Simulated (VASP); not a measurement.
# ZrH6 (R-3c) in VASP: single point with PBE

Aim: the single point of ZrH6 with PBE.

Program: VASP 6.6.1. These are calculated values, not measurements. Logs are shortened: lines on timing, memory, paths and dates and some standing lists are left out, and cuts for length are marked.

## 1. The cell of the first run

Symmetry: R-3c, No. 167, trigonal system. Conventional cell: a = 4.807 Å, b = 4.807 Å, c = 13.468 Å, α = 90.00°, β = 90.00°, γ = 120.00°. Within 2.8 Å of Zr (site symmetry -3) lie 12 H at 2.09 to 2.11 Å. H (site symmetry 1) has 1 H at 0.99 Å within 1.3 Å.

The cell was generated, and may not be a known phase.

## 2. Single point, PBE

INCAR reads:

```
SYSTEM = ZrH6
ALGO     = Normal         ! electronic algorithm
EDIFF    = 1E-6           ! SCF threshold, eV
ENCUT    = 520            ! plane-wave cutoff, eV
GGA      = PE             ! functional
ISIF     = 2              ! what is computed and relaxed
ISMEAR   = 0              ! smearing method
LASPH    = .TRUE.         ! aspherical terms in the spheres
LCHARG   = .FALSE.        ! write CHGCAR
LREAL    = .FALSE.        ! projectors in reciprocal space
LWAVE    = .FALSE.        ! write WAVECAR
NBANDS   = 31             ! bands
NELM     = 80             ! most SCF steps
PREC     = Accurate       ! precision mode
SIGMA    = 0.1            ! smearing width, eV
```

KPOINTS reads:

```
k-points
0
G
  12 12 12
  0 0 0
```

POSCAR reads:

```
ZrH6
1.0
    2.4033850412      1.3875950005      4.4893144451
   -2.4033850412      1.3875950005      4.4893144451
    0.0000000000     -2.7751900010      4.4893144451
Zr H
2 12
Direct
    0.5000000000      0.5000000000      0.5000000000
    0.0000000000      0.0000000000      0.0000000000
    0.9441060621      0.5346678277      0.3554275979
    0.3554275979      0.9441060621      0.5346678277
    0.5346678277      0.3554275979      0.9441060621
    0.1445724021      0.9653321723      0.5558939379
    0.9653321723      0.5558939379      0.1445724021
    0.5558939379      0.1445724021      0.9653321723
    0.0558939379      0.4653321723      0.6445724021
    0.6445724021      0.0558939379      0.4653321723
    0.4653321723      0.6445724021      0.0558939379
    0.8554275979      0.0346678277      0.4441060621
    0.0346678277      0.4441060621      0.8554275979
    0.4441060621      0.8554275979      0.0346678277
```

Potentials or basis: VASP PAW PBE potentials, release 64 (Zr_sv, H).

Launch:

```bash
$ cat potpaw_PBE.64/Zr_sv/POTCAR potpaw_PBE.64/H/POTCAR > POTCAR
$ mpirun -np 1 vasp_std > vasp.out
```

OUTCAR:

```text
SYSTEM = ZrH6
   EDIFF = 1E-6
   ENCUT = 520
   GGA = PE
   ISIF = 2
   ISMEAR = 0
   LASPH = .TRUE.
   LREAL = .FALSE.
   NELM = 80
   PREC = Accurate

 ion  position               nearest neighbor table
   1  0.500  0.500  0.500-   5 2.09  11 2.09   9 2.09   3 2.09  10 2.09   4 2.09   7 2.11  13 2.11
                             8 2.11  14 2.11   6 2.11  12 2.11   2 3.57   2 3.57   2 3.57   2 3.57
   2  0.000  0.000  0.000-   6 2.09  12 2.09   7 2.09  13 2.09   8 2.09  14 2.09   9 2.11   3 2.11
                            10 2.11   4 2.11  11 2.11   5 2.11   1 3.57   1 3.57   1 3.57   1 3.57
   3  0.944  0.535  0.355-   1 2.09   2 2.11
   4  0.355  0.944  0.535-   1 2.09   2 2.11
   5  0.535  0.355  0.944-   1 2.09   2 2.11
   6  0.145  0.965  0.556-   2 2.09   1 2.11
   7  0.965  0.556  0.145-   2 2.09   1 2.11
   8  0.556  0.145  0.965-   2 2.09   1 2.11
   9  0.056  0.465  0.645-   1 2.09   2 2.11
  10  0.645  0.056  0.465-   1 2.09   2 2.11
  11  0.465  0.645  0.056-   1 2.09   2 2.11
  12  0.855  0.035  0.444-   2 2.09   1 2.11
  13  0.035  0.444  0.855-   2 2.09   1 2.11
  14  0.444  0.855  0.035-   2 2.09   1 2.11

  LATTYP: Found a trigonal (rhomboedric) cell.
 ALAT       =     5.2778427154
 COS(alpha) =     0.5852715622

  Lattice vectors:

 A1 = (   2.4033850412,   1.3875950005,   4.4893144451)
 A2 = (  -2.4033850412,   1.3875950005,   4.4893144451)
 A3 = (   0.0000000000,  -2.7751900010,   4.4893144451)

Analysis of symmetry for initial positions (statically):
=====================================================================
 Subroutine PRICEL returns:
 Original cell was already a primitive cell.

 Routine SETGRP: Setting up the symmetry group for a
 trigonal (rhombohedral) supercell.

 Subroutine GETGRP returns: Found 12 space group operations
 (whereof  6 operations were pure point group operations)
 out of a pool of 12 trial point group operations.

The static configuration has the point symmetry S_6 .
 The point group associated with its full space group is D_3d.

Analysis of symmetry for dynamics (positions and initial velocities):
=====================================================================
 Subroutine PRICEL returns:
 Original cell was already a primitive cell.

 Routine SETGRP: Setting up the symmetry group for a
 trigonal (rhombohedral) supercell.

 Subroutine GETGRP returns: Found 12 space group operations
 (whereof  6 operations were pure point group operations)
 out of a pool of 12 trial point group operations.

The dynamic configuration has the point symmetry S_6 .
 The point group associated with its full space group is D_3d.

 Subroutine INISYM returns: Found 12 space group operations
 (whereof  6 operations are pure point group operations),
 and found     1 'primitive' translations

----------------------------------------------------------------------------------------

                                     Primitive cell

  volume of cell :      89.8292

  direct lattice vectors                    reciprocal lattice vectors
     2.403385041  1.387595000  4.489314445     0.208039907  0.120111896  0.074250387
    -2.403385041  1.387595000  4.489314445    -0.208039907  0.120111896  0.074250387
     0.000000000 -2.775190001  4.489314445     0.000000000 -0.240223792  0.074250387

  length of vectors
     5.277842715  5.277842715  5.277842715     0.251437050  0.251437050  0.251437050

  position of ions in fractional coordinates (direct lattice)
     0.500000000  0.500000000  0.500000000
     0.000000000  0.000000000  0.000000000
     0.944106062  0.534667828  0.355427598
     0.355427598  0.944106062  0.534667828
     0.534667828  0.355427598  0.944106062
     0.144572402  0.965332172  0.555893938
     0.965332172  0.555893938  0.144572402
     0.555893938  0.144572402  0.965332172
     0.055893938  0.465332172  0.644572402
     0.644572402  0.055893938  0.465332172
     0.465332172  0.644572402  0.055893938
     0.855427598  0.034667828  0.444106062
     0.034667828  0.444106062  0.855427598
     0.444106062  0.855427598  0.034667828

  ion indices of the primitive-cell ions
   primitive index   ion index
                 1           1
                 2           2
                 3           3
                 4           4
                 5           5
                 6           6
                 7           7
                 8           8
                 9           9
                10          10
                11          11
                12          12
                13          13
                14          14

----------------------------------------------------------------------------------------

 KPOINTS: k-points

Automatic generation of k-mesh.
 Grid dimensions read from file:
 generate k-points for:   12   12   12

 Generating k-lattice:

  Cartesian coordinates                     Fractional coordinates (reciprocal lattice)
     0.017336659  0.010009325  0.006187532     0.083333333  0.000000000  0.000000000
    -0.017336659  0.010009325  0.006187532     0.000000000  0.083333333  0.000000000
     0.000000000 -0.020018649  0.006187532     0.000000000  0.000000000  0.083333333

  Length of vectors
     0.020953088  0.020953088  0.020953088

  Shift w.r.t. Gamma in fractional coordinates (k-lattice)
     0.000000000  0.000000000  0.000000000

 Subroutine IBZKPT returns following result:
 ===========================================

 Found    189 irreducible k-points:

 Following reciprocal coordinates:
            Coordinates               Weight
  0.000000  0.000000  0.000000      1.000000
  0.083333  0.000000 -0.000000      6.000000
  0.166667  0.000000  0.000000      6.000000
  0.250000 -0.000000  0.000000      6.000000
  0.333333 -0.000000 -0.000000      6.000000
  0.416667 -0.000000  0.000000      6.000000
[... 16 lines left out ...]
  0.500000  0.166667 -0.000000     12.000000
 -0.416667  0.166667 -0.000000     12.000000
 [... further k-points ...]
   k-points           NKPTS =    189   k-points in BZ     NKDIM =    189   number of bands    NBANDS=     31
   number of dos      NEDOS =    301   number of ions     NIONS =     14
   total plane-waves  NPLWV =  64000
   dimension x,y,z NGX =    40 NGY =   40 NGZ =   40
   dimension x,y,z NGXF=    80 NGYF=   80 NGZF=   80
   ions per type =               2  12
   NGX,Y,Z   is equivalent  to a cutoff of  12.60, 12.60, 12.60 a.u.
   NGXF,Y,Z  is equivalent  to a cutoff of  25.20, 25.20, 25.20 a.u.
 SYSTEM =  ZrH6
   PREC   = accura    normal or accurate (medium, high low for compatibility)
   ISTART =      0    job   : 0-new  1-cont  2-samecut
   ICHARG =      2    charge: 1-file 2-atom 10-const
   ISPIN  =      1    spin polarized calculation?
   LNONCOLLINEAR =      F non collinear calculations
   LSORBIT =      F    spin-orbit coupling
   LASPH  =      T    aspherical Exc in radial PAW
   ENCUT  =  520.0 eV  38.22 Ry    6.18 a.u.   9.81  9.81  9.81*2*pi/ulx,y,z
   NELM   =     80;   NELMIN=  2; NELMDL= -5     # of ELM steps
   EDIFF  = 0.1E-05   stopping-criterion for ELM
   LREAL  =      F    real-space projection
   EDIFFG = 0.1E-04   stopping-criterion for IOM
   NSW    =      0    number of steps for IOM
   IBRION =     -1    ionic relax: 0-MD 1-quasi-New 2-CG
   NFREE  =      0    steps in history (QN), initial steepest desc. (CG)
   ISIF   =      2    stress and relaxation
   ISYM   =      2    0-nonsym 1-usesym 2-fastsym
   POTIM  = 0.5000    time-step for ionic-motion
   TEBEG  =    0.0;   TEEND  =   0.0 temperature during run
   PSTRESS=    0.0 pullay stress
   NELECT =      36.0000    total number of electrons
   NUPDOWN=      -1.0000    fix difference up-down
   EMIN   =  10.00;   EMAX   =-10.00  energy-range for DOS
   EFERMI =   0.00;   METHOD = LEGACY
   ISMEAR =     0;   SIGMA  =   0.10  broadening in eV -4-tet -1-fermi 0-gaus
   EFERMI_NEDOS =   21; number of points for ismear=-14 and -15
   IALGO  =     38    algorithm
   IMIX   =      4    mixing-type and parameters
     AMIX     =   0.40;   BMIX     =  1.00
     AMIX_MAG =   1.60;   BMIX_MAG =  1.00
  volume/ion in A,a.u.               =       6.42        43.30
  Fermi-wavevector in a.u.,A,eV,Ry     =   1.206989  2.280878 19.821264  1.456822
  Thomas-Fermi vector in A             =   2.342640
   LORBIT       =      0    0 simple, 1 ext, 2 COOP (PROOUT), +10 PAW based schemes
   GGA     = PE    functional components
   LHFCALC =     F    Hartree Fock is set to
   AEXX    =    0.0000 exact exchange contribution
   IVDW    =     0    specifies the selected vdW correction
   LEPSILON=     F    determine dielectric tensor
   LRPA    =     F    only Hartree local field effects (RPA)
 non-spin polarized calculation
 Gauss-broadening in eV      SIGMA  =   0.10
  energy-cutoff  :      520.00
  volume of cell :       89.83
 maximum number of plane-waves:      2443
   NGX = 19   NGY = 19   NGZ = 19

 number of electron      35.9999999 magnetization

 Free energy of the ion-electron system (eV)
  ---------------------------------------------------
  ext. energy  EPLUGINS =         0.00000000
  ---------------------------------------------------
  free energy    TOTEN  =       -54.76232002 eV

  energy without entropy =      -54.74323758  energy(sigma->0) =      -54.75277880

 E-fermi :   5.8848     XC(G=0): -10.3456

 val. band max:        5.8829618812   @ k =  -0.3333   0.3333   0.2500
 cond. band min:       5.8868480247   @ k =   0.4167   0.2500   0.0000
 fundamental gap:      0.0038861435
 Fermi energy:         5.8847579275

 k-point     1 :       0.0000    0.0000    0.0000
  band No.  band energies     occupation
      1     -43.4262      2.00000
      2     -43.3806      2.00000
      3     -21.6848      2.00000
      4     -21.6495      2.00000
      5     -21.6495      2.00000
      6     -21.4748      2.00000
[... 781 lines left out ...]
     29      11.8080      0.00000
     30      12.0595      0.00000

 [... further k-points ...]

 [bands above 30 left out]

------------------------ aborting loop because EDIFF is reached ----------------------------------------

  FORCE on cell =-STRESS in cart. coord.  units (eV):
  Direction    XX          YY          ZZ          XY          YZ          ZX
  --------------------------------------------------------------------------------------
  -------------------------------------------------------------------------------------
  Total       -0.0884165     -0.0884165     -0.0804159      0.0000000     -0.0000000      0.0000000
  in kB       -1.5769820     -1.5769820     -1.4342849      0.0000000     -0.0000000      0.0000000
  external PRESSURE =      -1.5294163 kB  Pullay stress =       0.0000000 kB

 VOLUME and BASIS-vectors are now :
 -----------------------------------------------------------------------------
  energy-cutoff  :      520.00
  volume of cell :       89.83
      direct lattice vectors                 reciprocal lattice vectors
     2.403385041  1.387595000  4.489314445     0.208039907  0.120111896  0.074250387
    -2.403385041  1.387595000  4.489314445    -0.208039907  0.120111896  0.074250387
     0.000000000 -2.775190001  4.489314445     0.000000000 -0.240223792  0.074250387

 POSITION                                       TOTAL-FORCE (eV/Angst)
 -----------------------------------------------------------------------------------
      0.00000      0.00000      6.73397        -0.000000     -0.000000      0.000000
      0.00000      0.00000      0.00000        -0.000000     -0.000000      0.000000
      0.98404      1.06556      8.23431         0.004204      0.002268     -0.003581
     -1.41482      0.31942      8.23431        -0.004067      0.002507     -0.003581
      0.43078     -1.38498      8.23431        -0.000138     -0.004775     -0.003581
     -1.97260     -0.00261      7.47829        -0.000138      0.004775      0.003581
      0.98404      1.70963      7.47829         0.004204     -0.002268      0.003581
      0.98856     -1.70702      7.47829        -0.004067     -0.002507      0.003581
     -0.98404     -1.06556      5.23364        -0.004204     -0.002268      0.003581
      1.41482     -0.31942      5.23364         0.004067     -0.002507      0.003581
     -0.43078      1.38498      5.23364         0.000138      0.004775      0.003581
      1.97260      0.00261      5.98965         0.000138     -0.004775     -0.003581
     -0.98404     -1.70963      5.98965        -0.004204      0.002268     -0.003581
     -0.98856      1.70702      5.98965         0.004067      0.002507     -0.003581
 -----------------------------------------------------------------------------------
    total drift:                               -0.000000      0.000000     -0.000000

  FREE ENERGIE OF THE ION-ELECTRON SYSTEM (eV)
  ---------------------------------------------------
  free  energy   TOTEN  =       -54.7623200246 eV

  energy  without entropy=      -54.7432375761  energy(sigma->0) =      -54.75277880
```

Wall time 8.3 min (1 thread of Intel Xeon Platinum 8488C (Sapphire Rapids), shared host); peak memory 0.54 GiB.

What came out:

| Property | Result |
| --- | --- |
| Free energy | -54.7623 eV |
| Pressure | -0.2 GPa |
| Largest force | 0.006 eV/Å |
| Band gap on the k mesh | zero (bands 18 and 19 overlap by 2.59 eV) |

Forces on the atoms (eV/Å):
```
Zr   0.000  0.000  0.000
Zr   0.000  0.000  0.000
H    0.004  0.002 -0.004
H   -0.004  0.003 -0.004
H    0.000 -0.005 -0.004
H    0.000  0.005  0.004
H    0.004 -0.002  0.004
H   -0.004 -0.003  0.004
H   -0.004 -0.002  0.004
H    0.004 -0.003  0.004
H    0.000  0.005  0.004
H    0.000 -0.005 -0.004
H   -0.004  0.002 -0.004
H    0.004  0.003 -0.004
```

Levels at points of the mesh, in eV from the Fermi level:
```
           k point  band 14  band 15  band 16  band 17  band 18  band 19  band 20  band 21  band 22  band 23
(0.00, 0.00, 0.00)    -5.81    -4.92    -3.38    -3.38     1.42     1.42     2.04     2.83     3.13     3.13
(0.50, 0.00, 0.00)    -7.32    -3.09    -3.09    -0.74    -0.74     0.17     0.17     3.03     3.03     3.42
(0.50, 0.50, 0.00)    -7.48    -3.10    -0.76    -0.72    -0.54     0.06     0.10     1.76     1.86     2.51
(0.50, 0.50, 0.50)    -7.89    -1.38    -1.38    -1.16    -1.16    -1.16    -1.16     3.59     3.59     3.59
```
